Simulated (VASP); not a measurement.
# Sb (Cmce) in VASP: single point with PBEsol

Aim: the single point of Sb with PBEsol.

Everything below comes from runs of VASP 6.6.1. Logs are shortened: lines on timing, memory, paths and dates and some standing lists are left out, and cuts for length are marked.

## Step 1: The cell of the first run

The structure is orthorhombic, space group Cmce (No. 64). The conventional cell has a = 4.319 Å, b = 12.003 Å, c = 4.585 Å, α = 90.00°, β = 90.00°, γ = 90.00°. Within 3.9 Å of Sb (site symmetry m) lie 9 Sb at 2.87 to 3.90 Å.

## Step 2: Single point, PBEsol

INCAR

```
SYSTEM = Sb
PREC = Accurate
ENCUT = 500
EDIFF = 1E-6
ISMEAR = 0
SIGMA = 0.1
LREAL = .FALSE.
LASPH = .TRUE.
NELM = 120
ALGO = Normal
ISIF = 2
LWAVE = .FALSE.
LCHARG = .TRUE.
GGA = PS
LELF = .TRUE.
LVHAR = .TRUE.
NBANDS = 18
GGA_COMPAT = .FALSE.
```

KPOINTS

```
Automatic mesh
0
G
  10 10 10
  0 0 0
```

POSCAR

```
Sb
1.0
    2.1594050829     -6.0012784717      0.0000000000
    2.1594050829      6.0012784717      0.0000000000
    0.0000000000      0.0000000000      4.5847799042
Sb
4
Direct
    0.1187334041      0.8812665959      0.9627340633
    0.6187334041      0.3812665959      0.5372659367
    0.8812665959      0.1187334041      0.0372659367
    0.3812665959      0.6187334041      0.4627340633
```

Potentials or basis: VASP PAW PBE potentials, release 64 (Sb).

Command:

```sh
$ cat potpaw_PBE.64/Sb/POTCAR > POTCAR
$ mpirun -np 1 vasp_std > vasp.out
```

OUTCAR:

```text
SYSTEM = Sb
   PREC = Accurate
   ENCUT = 500
   EDIFF = 1E-6
   ISMEAR = 0
   LREAL = .FALSE.
   LASPH = .TRUE.
   NELM = 120
   ISIF = 2
   GGA = PS

 ion  position               nearest neighbor table
   1  0.119  0.881  0.963-   3 2.87   2 2.91   2 2.91   2 3.41   2 3.41
   2  0.619  0.381  0.537-   4 2.87   1 2.91   1 2.91   1 3.41   1 3.41
   3  0.881  0.119  0.037-   1 2.87   4 2.91   4 2.91   4 3.41   4 3.41
   4  0.381  0.619  0.463-   2 2.87   3 2.91   3 2.91   3 3.41   3 3.41

  LATTYP: Found a base centered orthorhombic cell.
 ALAT       =     4.3188101658
 B/A-ratio  =     2.7791351050
 C/A-ratio  =     1.0615840308

  Lattice vectors:

 A1 = (   2.1594050829,  -6.0012784717,   0.0000000000)
 A2 = (   2.1594050829,   6.0012784717,   0.0000000000)
 A3 = (   0.0000000000,   0.0000000000,   4.5847799042)

Analysis of symmetry for initial positions (statically):
=====================================================================
 Subroutine PRICEL returns:
 Original cell was already a primitive cell.

 Routine SETGRP: Setting up the symmetry group for a
 base centered orthorhombic supercell.

 Subroutine GETGRP returns: Found  8 space group operations
 (whereof  4 operations were pure point group operations)
 out of a pool of  8 trial point group operations.

The static configuration has the point symmetry C_2h.
 The point group associated with its full space group is D_2h.

Analysis of symmetry for dynamics (positions and initial velocities):
=====================================================================
 Subroutine PRICEL returns:
 Original cell was already a primitive cell.

 Routine SETGRP: Setting up the symmetry group for a
 base centered orthorhombic supercell.

 Subroutine GETGRP returns: Found  8 space group operations
 (whereof  4 operations were pure point group operations)
 out of a pool of  8 trial point group operations.

The dynamic configuration has the point symmetry C_2h.
 The point group associated with its full space group is D_2h.

 Subroutine INISYM returns: Found  8 space group operations
 (whereof  4 operations are pure point group operations),
 and found     1 'primitive' translations

----------------------------------------------------------------------------------------

                                     Primitive cell

  volume of cell :     118.8301

  direct lattice vectors                    reciprocal lattice vectors
     2.159405083 -6.001278472  0.000000000     0.231545255 -0.083315581  0.000000000
     2.159405083  6.001278472  0.000000000     0.231545255  0.083315581  0.000000000
     0.000000000  0.000000000  4.584779904     0.000000000  0.000000000  0.218112978
[... 93 lines left out ...]
   NFREE  =      0    steps in history (QN), initial steepest desc. (CG)
   ISIF   =      2    stress and relaxation
   ISYM   =      2    0-nonsym 1-usesym 2-fastsym
   POTIM  = 0.5000    time-step for ionic-motion
   TEBEG  =    0.0;   TEEND  =   0.0 temperature during run
   PSTRESS=    0.0 pullay stress
   NELECT =      20.0000    total number of electrons
   NUPDOWN=      -1.0000    fix difference up-down
   EMIN   =  10.00;   EMAX   =-10.00  energy-range for DOS
   EFERMI =   0.00;   METHOD = LEGACY
   ISMEAR =     0;   SIGMA  =   0.10  broadening in eV -4-tet -1-fermi 0-gaus
   EFERMI_NEDOS =   21; number of points for ismear=-14 and -15
   IALGO  =     38    algorithm
   IMIX   =      4    mixing-type and parameters
     AMIX     =   0.40;   BMIX     =  1.00
     AMIX_MAG =   1.60;   BMIX_MAG =  1.00
  volume/ion in A,a.u.               =      29.71       200.48
  Fermi-wavevector in a.u.,A,eV,Ry     =   0.903877  1.708080 11.115875  0.816994
  Thomas-Fermi vector in A             =   2.027256
   LORBIT       =      0    0 simple, 1 ext, 2 COOP (PROOUT), +10 PAW based schemes
   GGA     = PS    functional components
   LHFCALC =     F    Hartree Fock is set to
   AEXX    =    0.0000 exact exchange contribution
   IVDW    =     0    specifies the selected vdW correction
   LEPSILON=     F    determine dielectric tensor
   LRPA    =     F    only Hartree local field effects (RPA)
 non-spin polarized calculation
 Gauss-broadening in eV      SIGMA  =   0.10
  energy-cutoff  :      500.00
  volume of cell :      118.83
 maximum number of plane-waves:      3046
   NGX = 23   NGY = 23   NGZ = 17

 number of electron      20.0000000 magnetization

 Free energy of the ion-electron system (eV)
  ---------------------------------------------------
  ext. energy  EPLUGINS =         0.00000000
  ---------------------------------------------------
  free energy    TOTEN  =       -18.02187845 eV

  energy without entropy =      -18.01831674  energy(sigma->0) =      -18.02009760

 E-fermi :   6.8752     XC(G=0):  -9.7682

 val. band max:        6.8723492530   @ k =   0.4000   0.4000   0.2000
 cond. band min:       6.8943221498   @ k =   0.5000   0.5000   0.3000
 fundamental gap:      0.0219728968
 Fermi energy:         6.8752239017

 k-point     1 :       0.0000    0.0000    0.0000
  band No.  band energies     occupation
      1      -5.4964      2.00000
      2      -2.8610      2.00000
      3      -0.4387      2.00000
      4       1.6260      2.00000
      5       1.9374      2.00000
      6       3.3558      2.00000
[... 481 lines left out ...]
      5       4.0277      2.00000
      6       4.3290      2.00000
[... 10 lines left out ...]
     17      11.7729      0.00000
     18      13.8084      0.00000

 [... further k-points ...]

------------------------ aborting loop because EDIFF is reached ----------------------------------------

  FORCE on cell =-STRESS in cart. coord.  units (eV):
  Direction    XX          YY          ZZ          XY          YZ          ZX
  --------------------------------------------------------------------------------------
  -------------------------------------------------------------------------------------
  Total        0.1338444      0.1901907      0.1078474      0.0000000      0.0000000      0.0000000
  in kB        1.8046144      2.5643268      1.4540990      0.0000000      0.0000000      0.0000000
  external PRESSURE =       1.9410134 kB  Pullay stress =       0.0000000 kB

 VOLUME and BASIS-vectors are now :
 -----------------------------------------------------------------------------
  energy-cutoff  :      500.00
  volume of cell :      118.83
      direct lattice vectors                 reciprocal lattice vectors
     2.159405083 -6.001278472  0.000000000     0.231545255 -0.083315581  0.000000000
     2.159405083  6.001278472  0.000000000     0.231545255  0.083315581  0.000000000
     0.000000000  0.000000000  4.584779904     0.000000000  0.000000000  0.218112978

 POSITION                                       TOTAL-FORCE (eV/Angst)
 -----------------------------------------------------------------------------------
      2.15941      4.57617      4.41392         0.000000     -0.046790      0.038950
      2.15941     -1.42510      2.46325         0.000000     -0.046790     -0.038950
      2.15941     -4.57617      0.17086         0.000000      0.046790     -0.038950
      2.15941      1.42510      2.12153         0.000000      0.046790      0.038950
 -----------------------------------------------------------------------------------
    total drift:                                0.000000      0.000000     -0.000000

  FREE ENERGIE OF THE ION-ELECTRON SYSTEM (eV)
  ---------------------------------------------------
  free  energy   TOTEN  =       -18.0218784525 eV

  energy  without entropy=      -18.0183167396  energy(sigma->0) =      -18.02009760
```

OSZICAR:

```text
N       E                     dE             d eps       ncg     rms          rms(c)
DAV:   1     0.789528628359E+02    0.78953E+02   -0.65323E+03  6696   0.850E+02
DAV:   2    -0.126760089380E+02   -0.91629E+02   -0.88910E+02  8520   0.143E+02
DAV:   3    -0.180061714803E+02   -0.53302E+01   -0.52380E+01  8548   0.378E+01
DAV:   4    -0.180643107403E+02   -0.58139E-01   -0.58029E-01  7744   0.440E+00
DAV:   5    -0.180650476963E+02   -0.73696E-03   -0.73693E-03  7940   0.581E-01    0.410E+00
DAV:   6    -0.180383232586E+02    0.26724E-01   -0.62650E-03  7504   0.426E-01    0.246E+00
DAV:   7    -0.180218711811E+02    0.16452E-01   -0.15214E-02  7158   0.642E-01    0.701E-02
DAV:   8    -0.180218719898E+02   -0.80869E-06   -0.50240E-04  7372   0.134E-01    0.343E-02
DAV:   9    -0.180218795131E+02   -0.75233E-05   -0.51089E-05  7994   0.376E-02    0.123E-02
DAV:  10    -0.180218784932E+02    0.10199E-05   -0.40528E-06  7172   0.107E-02    0.251E-03
DAV:  11    -0.180218784525E+02    0.40665E-07   -0.43726E-07  3896   0.394E-03
   1 F= -.18021878E+02 E0= -.18020098E+02  d E =-.356171E-02
```

Wall time 4.5 min (1 thread of Oxide Virtual Turin-like, shared host); peak memory 0.44 GiB.

Results:

```
Free energy            : -18.0219 eV
Pressure               : 0.2 GPa
Largest force          : 0.061 eV/Å
Band gap on the k mesh : zero (bands 10 and 11 overlap by 0.63 eV)
```

Forces on the atoms (eV/Å):
```
Sb   0.000 -0.047  0.039
Sb   0.000 -0.047 -0.039
Sb   0.000  0.047 -0.039
Sb   0.000  0.047  0.039
```

Levels at points of the mesh, in eV from the Fermi level:
```tsv
k point	band 7	band 8	band 9	band 10	band 11	band 12	band 13	band 14
(0.00, 0.00, 0.00)	-2.72	-2.17	-1.41	-0.43	2.23	2.62	3.00	3.65
(0.50, 0.00, 0.00)	-1.61	-1.61	-1.09	-1.09	0.56	0.56	1.30	1.30
(0.50, 0.50, 0.00)	-2.97	-1.52	-1.17	-0.67	-0.04	2.31	2.34	3.03
(0.00, 0.00, 0.50)	-1.33	-1.33	-0.17	-0.17	0.58	0.58	0.80	0.80
(0.50, 0.00, 0.50)	-4.05	-4.05	-1.41	-1.41	1.71	1.71	5.27	5.27
(0.50, 0.50, 0.50)	-1.06	-1.06	-0.66	-0.66	1.03	1.03	1.57	1.57
```

Caveat: the PAW data sets were made with another functional, which shifts forces and pressure a little; spin-orbit coupling is left out, which moves the levels of the heavy elements.

The gap in the log of VASP goes by the Fermi energy; the results here count the filled bands.